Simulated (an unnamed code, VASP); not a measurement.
**GaN: VASP beside the unnamed code**

```xyz
4
Lattice="3.0488 0.0000 0.0000 -1.5244 2.6404 0.0000 0.0000 0.0000 5.1836" Properties=species:S:1:pos:R:3 pbc="T T T"
Ga    0.0000    1.7602    0.0175
Ga    1.5244    0.8801    2.6093
N     0.0000    1.7602    1.9264
N     1.5244    0.8801    4.5182
```

Change from the starting cell: biaxial_xy strain -4.2%.

Alike in both runs: task single point; functional r2SCAN; k mesh 12 × 12 × 6; no spin polarisation.

|  | VASP | unnamed code |
| --- | --- | --- |
| version | VASP 6.6.1 | unnamed code |
| potentials or method | VASP PAW PBE potentials, release 64 (Ga_d, N) | plane waves, PAW |
| plane-wave cutoff (eV) | 520 | 500 |
| occupations | gaussian, width 0.01 eV | fixed |
| valence electrons in the cell | 36 | 36 |

The unnamed code gave:

* gap on the k mesh at the Fermi level (eV): 2.70
* pressure (GPa): 20.2
* traceless stress, the component that is largest in VASP (GPa): -9.85
* rms of the force components (eV/Å): 0.002

Task: Estimate VASP's values.

Result: gap on the k mesh at the Fermi level (eV): 2.69; pressure (GPa): 21.6; traceless stress, the component that is largest in VASP (GPa): -9.86; rms of the force components (eV/Å): 0.012.

VASP's potentials were made for PBE, not for r2SCAN. Atom by atom the forces differ by 0.010 eV/Å (rms over components).

Run times:

|  | VASP | unnamed code |
| --- | --- | --- |
| wall time | not given | 5.1 s |
| run on | 1 core | 4 threads |
| processor | Intel Xeon 8259CL | Arm Neoverse V1 |
| launch command | `mpirun -np 1 vasp_std > vasp.out` | `dft run input.yaml --threads 4 --pin off --max-ram 5529MiB --backend cpu --events-out ev --progress --plain --runs-dir out` |

Each time is that of a single run on a shared host, so it is rough. A time includes anything else that the run computed. The unnamed code was a development build.
